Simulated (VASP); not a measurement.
Write the native input for VASP 6.6.1 that does the following.

```yaml
Task: single point
Functional: PBE
Potentials_or_basis: VASP PAW PBE potentials, release 64 (Ti_sv)
Cutoff: 520 eV
k_mesh: 11 × 11 × 11
Occupations: fermi-dirac, width 0.05 eV
Spin: no spin polarisation
Dipole_correction: no
Further_INCAR_settings: ALGO = Normal; EDIFF = 1e-06; NBANDS = 19
```

The structure of Ti lies in POSCAR:

```
Ti
1.0
    0.0000000000      2.8108491397      2.8108491397
    2.8108491397      0.0000000000      2.8108491397
    2.8108491397      2.8108491397      0.0000000000
Ti
2
Direct
    0.0000000000      0.0000000000      0.0000000000
    0.2500000000      0.2500000000      0.2500000000
```

This cell differs from its parent crystal: volume scaled by 0.97.

One way to write it, as run:

INCAR

```
SYSTEM = Ti
PREC = Accurate
ENCUT = 520
EDIFF = 1E-6
ISMEAR = -1
SIGMA = 0.05
LREAL = .False.
LASPH = .True.
NELM = 80
ALGO = Normal
ISIF = 2
LWAVE = .False.
LCHARG = .False.
GGA = PE
NBANDS = 19
```

KPOINTS

```
Automatic mesh
0
Gamma
  11 11 11
  0 0 0
```

Potentials or basis: VASP PAW PBE potentials, release 64 (Ti_sv).

Launch:

```bash
$ cat potpaw_PBE.64/Ti_sv/POTCAR > POTCAR
$ mpirun -np 1 vasp_std > vasp.out
```

It gave:

```yaml
Pressure: 1.2 GPa
Band_gap_on_the_k_mesh: zero (band 12 reaches 5.67 eV, above the bottom of band 13 at 5.46 eV)
```

Run time: 32 s on 1 thread of Intel(R) Xeon(R) Platinum 8488C (Sapphire Rapids), with other jobs on the host, peak memory 0.18 GiB.
